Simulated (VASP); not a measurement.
# SiW12 in VASP: notebook, part 2 of 2

VASP 6.6.1.

### Step 3. Single point, PBE+D3(BJ)

INCAR reads:

```
ALGO = Normal ; DIPOL = 0.5 0.5 0.300
EDIFF = 1E-7 ; ENCUT = 520
GGA = PE ; IDIPOL = 3
ISIF = 2 ; ISMEAR = 0
IVDW = 12 ; LASPH = T
LCHARG = F ; LDIPOL = T
LREAL = F ; LWAVE = F
NBANDS = 98 ; NELM = 60
PREC = Accurate ; SIGMA = 0.1
```

KPOINTS reads:

```
k-points
0
Gamma
  5 5 1
```

POSCAR reads:

```
SiW12
1.0
    5.6644156868      0.0000000000      0.0000000000
    0.0000000000      5.6644156868      0.0000000000
    0.0000000000      0.0000000000     21.1500668291
W Si
12 1
Direct
    0.2500000000      0.2500000000      0.1891246979
    0.2500000000      0.7500000000      0.1891246979
    0.7500000000      0.2500000000      0.1891246979
    0.7500000000      0.7500000000      0.1891246979
    0.0000000000      0.0000000000      0.2848852803
    0.0000000000      0.5000000000      0.2848852803
    0.5000000000      0.0000000000      0.2848852803
    0.5000000000      0.5000000000      0.2848852803
    0.2500000000      0.2500000000      0.3806166143
    0.2500000000      0.7500000000      0.3806166143
    0.7500000000      0.2500000000      0.3806166143
    0.7500000000      0.7500000000      0.3806166143
    0.5000000000      0.5000000000      0.4846351982
```

Potentials or basis: VASP PAW PBE potentials, release 64 (W_sv, Si).

The run is started by

```
$ cat potpaw_PBE.64/W_sv/POTCAR potpaw_PBE.64/Si/POTCAR > POTCAR
$ mpirun -np 1 vasp_std > vasp.out
```

OUTCAR:

```text
EDIFF = 1E-7
   ENCUT = 520
   GGA = PE
   ISIF = 2
   ISMEAR = 0
   IVDW = 12
   LASPH = T
   LREAL = F
   NELM = 60
   PREC = Accurate
 IVDW          = 12

 ion  position               nearest neighbor table
   1  0.250  0.250  0.189-   2 2.83   3 2.83   2 2.83   3 2.83   7 2.85   8 2.85   5 2.85   6 2.85

   2  0.250  0.750  0.189-   1 2.83   4 2.83   1 2.83   4 2.83   7 2.85   8 2.85   5 2.85   6 2.85

   3  0.750  0.250  0.189-   1 2.83   4 2.83   4 2.83   1 2.83   7 2.85   8 2.85   5 2.85   6 2.85
[... 4 lines left out ...]
                             1 2.85   2 2.85   3 2.85   4 2.85
   6  0.000  0.500  0.285-   5 2.83   8 2.83   5 2.83   8 2.83  11 2.85  12 2.85   9 2.85  10 2.85
                             1 2.85   2 2.85   3 2.85   4 2.85
   7  0.500  0.000  0.285-   5 2.83   8 2.83   8 2.83   5 2.83  11 2.85  12 2.85   9 2.85  10 2.85
                             1 2.85   2 2.85   3 2.85   4 2.85
   8  0.500  0.500  0.285-   6 2.83   7 2.83   7 2.83   6 2.83  11 2.85  12 2.85   9 2.85  10 2.85
                             1 2.85   2 2.85   3 2.85   4 2.85
   9  0.250  0.250  0.381-  10 2.83  11 2.83  10 2.83  11 2.83   5 2.85   6 2.85   7 2.85   8 2.85
                            13 2.98
  10  0.250  0.750  0.381-   9 2.83  12 2.83   9 2.83  12 2.83   5 2.85   6 2.85   7 2.85   8 2.85
                            13 2.98
  11  0.750  0.250  0.381-   9 2.83  12 2.83  12 2.83   9 2.83   5 2.85   6 2.85   7 2.85   8 2.85
                            13 2.98
  12  0.750  0.750  0.381-  10 2.83  11 2.83  11 2.83  10 2.83   5 2.85   6 2.85   7 2.85   8 2.85
                            13 2.98
  13  0.500  0.500  0.485-   9 2.98  10 2.98  11 2.98  12 2.98

  LATTYP: Found a simple tetragonal cell.
 ALAT       =     5.6644156868
 C/A-ratio  =     3.7338479375

  Lattice vectors:

 A1 = (   5.6644156868,   0.0000000000,   0.0000000000)
 A2 = (   0.0000000000,   5.6644156868,   0.0000000000)
 A3 = (   0.0000000000,   0.0000000000,  21.1500668291)

Analysis of symmetry for initial positions (statically):
=====================================================================
[... 173 lines left out ...]
  ---------------------------------------------------
  ext. energy  EPLUGINS =         0.00000000
  ---------------------------------------------------
  free energy    TOTEN  =      -142.34922026 eV

  energy without entropy =     -142.22749993  energy(sigma->0) =     -142.28836009

 E-fermi :   0.0602     XC(G=0):  -5.2987

 val. band max:        0.0427777227   @ k =   0.2000   0.0000   0.0000
 cond. band min:       0.0673602203   @ k =   0.4000   0.2000   0.0000
 fundamental gap:      0.0245824976
 Fermi energy:         0.0602350884

 k-point     1 :       0.0000    0.0000    0.0000
  band No.  band energies     occupation
      1     -73.8579      2.00000
      2     -73.8236      2.00000
      3     -73.7853      2.00000
      4     -73.7853      2.00000
      5     -73.7852      2.00000
      6     -73.7852      2.00000
[... 595 lines left out ...]
     97       1.0588      0.00000
     98       1.2782      0.00000

------------------------ aborting loop because EDIFF is reached ----------------------------------------

 vacuum level on the upper side and lower side of the slab       (xc-potential included)         0.108        -0.287

 Edisp (eV)   -5.22002

 E8    (eV) :    -2.7648

  FORCE on cell =-STRESS in cart. coord.  units (eV):
  Direction    XX          YY          ZZ          XY          YZ          ZX
  --------------------------------------------------------------------------------------
  -------------------------------------------------------------------------------------
  Total     -35.81305   -35.81305    -4.88831     0.00000     0.00000    -0.00000
  in kB     -84.55319   -84.55319   -11.54109     0.00000     0.00000    -0.00000
  external pressure =      -60.22 kB  Pullay stress =        0.00 kB

 VOLUME and BASIS-vectors are now :
 -----------------------------------------------------------------------------
  energy-cutoff  :      520.00
  volume of cell :      678.61
      direct lattice vectors                 reciprocal lattice vectors
     5.664415687  0.000000000  0.000000000     0.176540716  0.000000000  0.000000000
     0.000000000  5.664415687  0.000000000     0.000000000  0.176540716  0.000000000
     0.000000000  0.000000000 21.150066829     0.000000000  0.000000000  0.047281174

 POSITION                                       TOTAL-FORCE (eV/Angst)
 -----------------------------------------------------------------------------------
      1.41610      1.41610      4.00000         0.013460      0.013460      0.005867
      1.41610      4.24831      4.00000         0.013460     -0.013460      0.005867
      4.24831      1.41610      4.00000        -0.013460      0.013460      0.005867
      4.24831      4.24831      4.00000        -0.013460     -0.013460      0.005867
      0.00000      0.00000      6.02534         0.000000      0.000000     -0.134178
      0.00000      2.83221      6.02534         0.000000      0.000000     -0.298041
      2.83221      0.00000      6.02534         0.000000     -0.000000     -0.298041
      2.83221      2.83221      6.02534         0.000000      0.000000     -0.254736
      1.41610      1.41610      8.05007         0.217364      0.217364      0.989463
      1.41610      4.24831      8.05007         0.217364     -0.217364      0.989463
      4.24831      1.41610      8.05007        -0.217364      0.217364      0.989463
      4.24831      4.24831      8.05007        -0.217364     -0.217364      0.989463
      2.83221      2.83221     10.25007         0.000000     -0.000000     -2.996323
 -----------------------------------------------------------------------------------
    total drift:                                0.000000      0.000000     -0.000136

  FREE ENERGIE OF THE ION-ELECTRON SYSTEM (eV)
  ---------------------------------------------------
  free  energy   TOTEN  =      -147.5692386483 eV

  energy  without entropy=     -147.4475183157  energy(sigma->0) =     -147.50837848

 vacuum level on the upper side and lower side of the slab         5.069         4.667
```

Run time: 39 min. Hardware: 1 thread of Intel Xeon 8259CL, shared host; peak memory 0.75 GiB.

What came out:

```yaml
Free_energy: -147.5692 eV
Largest_force: 2.996 eV/Å
Band_gap_on_the_k_mesh: zero (bands 86 and 87 overlap by 0.26 eV)
Dispersion_energy_per_atom: -0.402 eV
```

Forces in eV/Å, atoms in the order of the input:
```
W    0.013  0.013  0.006
W    0.013 -0.013  0.006
W   -0.013  0.013  0.006
W   -0.013 -0.013  0.006
W    0.000  0.000 -0.134
W    0.000  0.000 -0.298
W    0.000  0.000 -0.298
W    0.000  0.000 -0.255
W    0.217  0.217  0.989
W    0.217 -0.217  0.989
W   -0.217  0.217  0.989
W   -0.217 -0.217  0.989
Si   0.000  0.000 -2.996
```

Levels at points of the mesh, in eV from the Fermi level:
| k point | band 83 | band 84 | band 85 | band 86 | band 87 | band 88 | band 89 | band 90 |
| --- | --- | --- | --- | --- | --- | --- | --- | --- |
| (0.00, 0.00, 0.00) | -0.18 | -0.06 | -0.06 | -0.04 | 0.17 | 0.17 | 0.56 | 0.84 |

Caveat: spin-orbit coupling is left out, which moves the levels of the heavy elements.

The gap in the log of VASP goes by the Fermi energy; the results here count the filled bands.